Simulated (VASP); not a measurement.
# SiC in VASP: relaxation of the atoms with PBE

Aim: the relaxation of the atoms of SiC with PBE.

Everything below comes from runs of VASP 6.6.1. Logs are shortened: lines on timing, memory, paths and dates and some standing lists are left out, and cuts for length are marked.

### 1 The cell of the first run

The cell holds a slab with vacuum, 12 atoms: a = 3.097 Å, b = 3.097 Å, c = 27.044 Å, α = 90.00°, β = 90.00°, γ = 90.00°.

### 2 Relaxation of the atoms, PBE

Input file INCAR:

```
  ALGO = Normal
  DIPOL = 0.5 0.5 0.500
  EDIFF = 1E-6
  EDIFFG = -0.02
  ENCUT = 520
  GGA = PE
  IBRION = 2
  IDIPOL = 3
  ISIF = 2
  ISMEAR = 0
  KPAR = 2
  LASPH = True
  LCHARG = False
  LDIPOL = True
  LREAL = False
  LWAVE = False
  NELM = 100
  NSW = 80
  PREC = Accurate
  SIGMA = 0.05
```

Input file KPOINTS:

```
k-points
0
Gamma
  9 9 1
```

Input file POSCAR:

```
SiC
1.0
    3.0969355084      0.0000000000      0.0000000000
    0.0000000000      3.0969355084      0.0000000000
    0.0000000000      0.0000000000     27.0442525440
C Si
6 6
Direct
    0.0000000000      0.5000000000      0.2773232497
    0.5000000000      0.0000000000      0.3582966134
    0.0000000000      0.5000000000      0.4392699772
    0.5000000000      0.0000000000      0.5202433409
    0.0000000000      0.5000000000      0.6012167047
    0.5000000000      0.0000000000      0.6821900685
    0.5000000000      0.5000000000      0.3178099315
    0.0000000000      0.0000000000      0.3987832953
    0.5000000000      0.5000000000      0.4797566591
    0.0000000000      0.0000000000      0.5607300228
    0.5000000000      0.5000000000      0.6417033866
    0.0000000000      0.0000000000      0.7226767503
```

Potentials or basis: VASP PAW PBE potentials, release 64 (C, Si).

Command:

```
cat potpaw_PBE.64/C/POTCAR potpaw_PBE.64/Si/POTCAR > POTCAR
mpirun -np 2 vasp_std > vasp.out
```

OUTCAR:

```text
EDIFF = 1E-6
   EDIFFG = -0.02
   ENCUT = 520
   GGA = PE
   IBRION = 2
   ISIF = 2
   ISMEAR = 0
   LASPH = True
   LREAL = False
   NELM = 100
   NSW = 80
   PREC = Accurate

 ion  position               nearest neighbor table
   1  0.000  0.500  0.277-   7 1.90   7 1.90
   2  0.500  0.000  0.358-   7 1.90   8 1.90   7 1.90   8 1.90
   3  0.000  0.500  0.439-   8 1.90   9 1.90   8 1.90   9 1.90
   4  0.500  0.000  0.520-   9 1.90   9 1.90  10 1.90  10 1.90
   5  0.000  0.500  0.601-  10 1.90  11 1.90  10 1.90  11 1.90
   6  0.500  0.000  0.682-  12 1.90  12 1.90  11 1.90  11 1.90
   7  0.500  0.500  0.318-   1 1.90   1 1.90   2 1.90   2 1.90   8 3.10   8 3.10   8 3.10   8 3.10

   8  0.000  0.000  0.399-   2 1.90   3 1.90   3 1.90   2 1.90   7 3.10   7 3.10   9 3.10   9 3.10
                             7 3.10   9 3.10   7 3.10   9 3.10
   9  0.500  0.500  0.480-   4 1.90   4 1.90   3 1.90   3 1.90  10 3.10  10 3.10  10 3.10  10 3.10
                             8 3.10   8 3.10   8 3.10   8 3.10
  10  0.000  0.000  0.561-   4 1.90   5 1.90   5 1.90   4 1.90   9 3.10   9 3.10   9 3.10   9 3.10
                            11 3.10  11 3.10  11 3.10  11 3.10
  11  0.500  0.500  0.642-   5 1.90   6 1.90   6 1.90   5 1.90  12 3.10  12 3.10  12 3.10  12 3.10
                            10 3.10  10 3.10  10 3.10  10 3.10
  12  0.000  0.000  0.723-   6 1.90   6 1.90  11 3.10  11 3.10  11 3.10  11 3.10

  LATTYP: Found a simple tetragonal cell.
 ALAT       =     3.0969355084
 C/A-ratio  =     8.7325849927

  Lattice vectors:

 A1 = (   3.0969355084,   0.0000000000,   0.0000000000)
 A2 = (   0.0000000000,   3.0969355084,   0.0000000000)
 A3 = (   0.0000000000,   0.0000000000,  27.0442525440)

Analysis of symmetry for initial positions (statically):
=====================================================================
 Subroutine PRICEL returns:
 Original cell was already a primitive cell.

 Routine SETGRP: Setting up the symmetry group for a
 simple tetragonal supercell.

 Subroutine GETGRP returns: Found  4 space group operations
 (whereof  4 operations were pure point group operations)
 out of a pool of 16 trial point group operations.

The static configuration has the point symmetry C_2v.

Analysis of symmetry for dynamics (positions and initial velocities):
=====================================================================
 Subroutine PRICEL returns:
 Original cell was already a primitive cell.

 Routine SETGRP: Setting up the symmetry group for a
 simple tetragonal supercell.

 Subroutine GETGRP returns: Found  4 space group operations
 (whereof  4 operations were pure point group operations)
 out of a pool of 16 trial point group operations.

The dynamic configuration has the point symmetry C_2v.

 Subroutine INISYM returns: Found  4 space group operations
 (whereof  4 operations are pure point group operations),
 and found     1 'primitive' translations

----------------------------------------------------------------------------------------

                                     Primitive cell

  volume of cell :     259.3817

  direct lattice vectors                    reciprocal lattice vectors
     3.096935508  0.000000000  0.000000000     0.322899846  0.000000000  0.000000000
     0.000000000  3.096935508  0.000000000     0.000000000  0.322899846  0.000000000
     0.000000000  0.000000000 27.044252544     0.000000000  0.000000000  0.036976433

  length of vectors
     3.096935508  3.096935508 27.044252544     0.322899846  0.322899846  0.036976433

  position of ions in fractional coordinates (direct lattice)
     0.000000000  0.500000000  0.277323250
     0.500000000  0.000000000  0.358296613
     0.000000000  0.500000000  0.439269977
     0.500000000  0.000000000  0.520243341
     0.000000000  0.500000000  0.601216705
     0.500000000  0.000000000  0.682190068
     0.500000000  0.500000000  0.317809932
     0.000000000  0.000000000  0.398783295
     0.500000000  0.500000000  0.479756659
     0.000000000  0.000000000  0.560730023
     0.500000000  0.500000000  0.641703387
     0.000000000  0.000000000  0.722676750

  ion indices of the primitive-cell ions
   primitive index   ion index
                 1           1
                 2           2
                 3           3
                 4           4
                 5           5
                 6           6
                 7           7
                 8           8
                 9           9
                10          10
                11          11
                12          12

----------------------------------------------------------------------------------------

 KPOINTS: k-points

Automatic generation of k-mesh.
 Grid dimensions read from file:
 generate k-points for:    9    9    1

 Generating k-lattice:

  Cartesian coordinates                     Fractional coordinates (reciprocal lattice)
     0.035877761  0.000000000  0.000000000     0.111111111  0.000000000  0.000000000
     0.000000000  0.035877761  0.000000000     0.000000000  0.111111111  0.000000000
     0.000000000  0.000000000  0.036976433     0.000000000  0.000000000  1.000000000

  Length of vectors
     0.035877761  0.035877761  0.036976433

  Shift w.r.t. Gamma in fractional coordinates (k-lattice)
     0.000000000  0.000000000  0.000000000

 Subroutine IBZKPT returns following result:
 ===========================================

 Found     25 irreducible k-points:

 Following reciprocal coordinates:
            Coordinates               Weight
  0.000000  0.000000  0.000000      1.000000
  0.111111  0.000000  0.000000      2.000000
  0.000000  0.111111  0.000000      2.000000
  0.222222  0.000000  0.000000      2.000000
  0.000000  0.222222  0.000000      2.000000
  0.333333  0.000000  0.000000      2.000000
[... 16 lines left out ...]
  0.444444  0.333333  0.000000      4.000000
 -0.333333  0.444444  0.000000      4.000000
   k-points           NKPTS =     25   k-points in BZ     NKDIM =     25   number of bands    NBANDS=     31
   number of dos      NEDOS =    301   number of ions     NIONS =     12
   total plane-waves  NPLWV = 120960
   dimension x,y,z NGX =    24 NGY =   24 NGZ =  210
   dimension x,y,z NGXF=    48 NGYF=   48 NGZF=  420
   ions per type =               6   6
   NGX,Y,Z   is equivalent  to a cutoff of  12.88, 12.88, 12.91 a.u.
   NGXF,Y,Z  is equivalent  to a cutoff of  25.77, 25.77, 25.82 a.u.
 SYSTEM =  unknown system
   PREC   = accura    normal or accurate (medium, high low for compatibility)
   ISTART =      0    job   : 0-new  1-cont  2-samecut
   ICHARG =      2    charge: 1-file 2-atom 10-const
   ISPIN  =      1    spin polarized calculation?
   LNONCOLLINEAR =      F non collinear calculations
   LSORBIT =      F    spin-orbit coupling
   LASPH  =      T    aspherical Exc in radial PAW
   ENCUT  =  520.0 eV  38.22 Ry    6.18 a.u.   5.76  5.76 50.28*2*pi/ulx,y,z
   NELM   =    100;   NELMIN=  2; NELMDL= -5     # of ELM steps
   EDIFF  = 0.1E-05   stopping-criterion for ELM
   LREAL  =      F    real-space projection
   EDIFFG = -.2E-01   stopping-criterion for IOM
   NSW    =     80    number of steps for IOM
   IBRION =      2    ionic relax: 0-MD 1-quasi-New 2-CG
   NFREE  =      1    steps in history (QN), initial steepest desc. (CG)
   ISIF   =      2    stress and relaxation
   ISYM   =      2    0-nonsym 1-usesym 2-fastsym
   POTIM  = 0.5000    time-step for ionic-motion
   TEBEG  =    0.0;   TEEND  =   0.0 temperature during run
   PSTRESS=    0.0 pullay stress
   NELECT =      48.0000    total number of electrons
   NUPDOWN=      -1.0000    fix difference up-down
   EMIN   =  10.00;   EMAX   =-10.00  energy-range for DOS
   EFERMI =   0.00;   METHOD = LEGACY
   ISMEAR =     0;   SIGMA  =   0.05  broadening in eV -4-tet -1-fermi 0-gaus
   EFERMI_NEDOS =   21; number of points for ismear=-14 and -15
   IALGO  =     38    algorithm
   IMIX   =      4    mixing-type and parameters
     AMIX     =   0.40;   BMIX     =  1.00
     AMIX_MAG =   1.60;   BMIX_MAG =  1.00
  volume/ion in A,a.u.               =      21.62       145.87
  Fermi-wavevector in a.u.,A,eV,Ry     =   0.932915  1.762954 11.841568  0.870331
  Thomas-Fermi vector in A             =   2.059562
   LORBIT       =      0    0 simple, 1 ext, 2 COOP (PROOUT), +10 PAW based schemes
   GGA     = PE    functional components
   LHFCALC =     F    Hartree Fock is set to
   AEXX    =    0.0000 exact exchange contribution
   IVDW    =     0    specifies the selected vdW correction
   LEPSILON=     F    determine dielectric tensor
   LRPA    =     F    only Hartree local field effects (RPA)
 conjugate gradient relaxation of ions
 non-spin polarized calculation
 Gauss-broadening in eV      SIGMA  =   0.05
  energy-cutoff  :      520.00
  volume of cell :      259.38
 maximum number of plane-waves:      7012
   NGX = 11   NGY = 11   NGZ =101

 dipolmoment           0.000000      0.000000      0.128241 electrons x Angstroem

--------------------------------------- Ionic step        1  -------------------------------------------

 number of electron      47.9999995 magnetization

 Free energy of the ion-electron system (eV)
  ---------------------------------------------------
  ext. energy  EPLUGINS =         0.00000000
  ---------------------------------------------------
  free energy    TOTEN  =       -84.25804383 eV

  energy without entropy =      -84.25460009  energy(sigma->0) =      -84.25632196

------------------------ aborting loop because EDIFF is reached ----------------------------------------

  FORCE on cell =-STRESS in cart. coord.  units (eV):
  Direction    XX          YY          ZZ          XY          YZ          ZX
  --------------------------------------------------------------------------------------
  -------------------------------------------------------------------------------------
  Total        0.9912181     -5.6080838     -2.1954259      0.0000000      0.0000000      0.0000000
  in kB        6.1226649    -34.6406292    -13.5609485      0.0000000      0.0000000      0.0000000
  external PRESSURE =     -14.0263043 kB  Pullay stress =       0.0000000 kB
[... 119 lines left out ...]
  FREE ENERGIE OF THE ION-ELECTRON SYSTEM (eV)
  ---------------------------------------------------
  free  energy   TOTEN  =       -84.4099057967 eV

  energy  without entropy=      -84.4056898886  energy(sigma->0) =      -84.40779784

[... ionic steps 4 to 17 ...]

--------------------------------------- Ionic step       18  -------------------------------------------

 number of electron      47.9999995 magnetization

------------------------ aborting loop because EDIFF is reached ----------------------------------------
[... 87 lines left out ...]
--------------------------------------- Ionic step       20  -------------------------------------------

 number of electron      47.9999995 magnetization

 dipolmoment           0.000000      0.000000     -0.065674 electrons x Angstroem

 Free energy of the ion-electron system (eV)
  ---------------------------------------------------
  ext. energy  EPLUGINS =         0.00000000
  ---------------------------------------------------
  free energy    TOTEN  =       -84.44189315 eV

  energy without entropy =      -84.43692734  energy(sigma->0) =      -84.43941025

 E-fermi :   0.7535     XC(G=0):  -6.2361

 val. band max:        0.7286879566   @ k =   0.3333   0.1111   0.0000
 cond. band min:       0.7594565471   @ k =   0.1111   0.1111   0.0000
 fundamental gap:      0.0307685905
 Fermi energy:         0.7534857026

 k-point     1 :       0.0000    0.0000    0.0000
  band No.  band energies     occupation
      1     -14.7517      2.00000
      2     -14.2594      2.00000
      3     -13.4740      2.00000
      4     -12.4145      2.00000
      5     -11.1546      2.00000
      6      -9.6989      2.00000
[... 805 lines left out ...]
     30       4.9456      0.00000
     31       5.6920      0.00000

 [... further k-points ...]

------------------------ aborting loop because EDIFF is reached ----------------------------------------

 vacuum level on the upper side and lower side of the slab       (xc-potential included)        -0.639         0.565

  FORCE on cell =-STRESS in cart. coord.  units (eV):
  Direction    XX          YY          ZZ          XY          YZ          ZX
  --------------------------------------------------------------------------------------
  -------------------------------------------------------------------------------------
  Total        3.6133164     -5.5620447     -0.0721340      0.0000000      0.0000000      0.0000000
  in kB       22.3191302    -34.3562495     -0.4455650      0.0000000      0.0000000      0.0000000
  external PRESSURE =      -4.1608948 kB  Pullay stress =       0.0000000 kB
[... 27 lines left out ...]
  FREE ENERGIE OF THE ION-ELECTRON SYSTEM (eV)
  ---------------------------------------------------
  free  energy   TOTEN  =       -84.4418931532 eV

  energy  without entropy=      -84.4369273422  energy(sigma->0) =      -84.43941025

 reached required accuracy - stopping structural energy minimisation

 vacuum level on the upper side and lower side of the slab         6.514         7.742
```

Wall time 24 min (2 MPI ranks of Intel Xeon Platinum 8259CL at 2.50GHz (Skylake/Cascade Lake), shared host); peak memory 0.43 GiB.

What came out:

```yaml
Free_energy: -84.4419 eV
Energy_gained_by_relaxing: 15.3 meV/atom
Ionic_steps: 20
Largest_force_after_relaxing: 0.010 eV/Å
Band_gap_on_the_k_mesh: zero (bands 24 and 25 overlap by 0.55 eV)
```

Forces on the atoms (eV/Å):
```
C    0.000  0.000  0.002
C    0.000  0.000  0.009
C    0.000  0.000  0.001
C    0.000  0.000  0.010
C    0.000  0.000 -0.009
C    0.000  0.000 -0.003
Si   0.000  0.000 -0.005
Si   0.000  0.000 -0.001
Si   0.000  0.000 -0.007
Si   0.000  0.000  0.002
Si   0.000  0.000 -0.002
Si   0.000  0.000  0.003
```

Step by step:
| step | energy change (eV) | largest force (eV/Å) | pressure (GPa) |
| --- | --- | --- | --- |
| 1 | 0.0000 | 1.9945 | -1.40 |
| 2 | -0.1356 | 1.0693 | -0.86 |
| 3 | -0.1519 | 0.6455 | -1.06 |
| 4 | -0.1728 | 0.2844 | -0.88 |
| 5 | -0.1731 | 0.3096 | -0.85 |
| 6 | -0.1784 | 0.1766 | -0.77 |
| 7 | -0.1784 | 0.1694 | -0.78 |
| 8 | -0.1809 | 0.0994 | -0.72 |
| 9 | -0.1812 | 0.1003 | -0.70 |
| 10 | -0.1821 | 0.1016 | -0.66 |
| 11 | -0.1821 | 0.1004 | -0.66 |
| 12 | -0.1828 | 0.0473 | -0.62 |
| 13 | -0.1828 | 0.0619 | -0.61 |
| 14 | -0.1831 | 0.0330 | -0.59 |
| 15 | -0.1832 | 0.0392 | -0.58 |
| 16 | -0.1834 | 0.0404 | -0.54 |
| 17 | -0.1834 | 0.0464 | -0.53 |
| 18 | -0.1836 | 0.0450 | -0.50 |
| 19 | -0.1837 | 0.0435 | -0.46 |
| 20 | -0.1838 | 0.0102 | -0.42 |

Final structure:
```yaml
crystal:
  lattice:
    - [3.09694, 0.00000, 0.00000]
    - [0.00000, 3.09694, 0.00000]
    - [0.00000, 0.00000, 27.04425]
  atoms:
    - { symbol: C, position: [0.00000, 0.50000, 0.28291] }
    - { symbol: C, position: [0.50000, 0.00000, 0.35835] }
    - { symbol: C, position: [0.00000, 0.50000, 0.43879] }
    - { symbol: C, position: [0.50000, 0.00000, 0.51976] }
    - { symbol: C, position: [0.00000, 0.50000, 0.60073] }
    - { symbol: C, position: [0.50000, 0.00000, 0.68134] }
    - { symbol: Si, position: [0.50000, 0.50000, 0.31699] }
    - { symbol: Si, position: [0.00000, 0.00000, 0.39801] }
    - { symbol: Si, position: [0.50000, 0.50000, 0.47920] }
    - { symbol: Si, position: [0.00000, 0.00000, 0.56021] }
    - { symbol: Si, position: [0.50000, 0.50000, 0.64110] }
    - { symbol: Si, position: [0.00000, 0.00000, 0.72261] }
```

The gap in the log of VASP goes by the Fermi energy; the results here count the filled bands.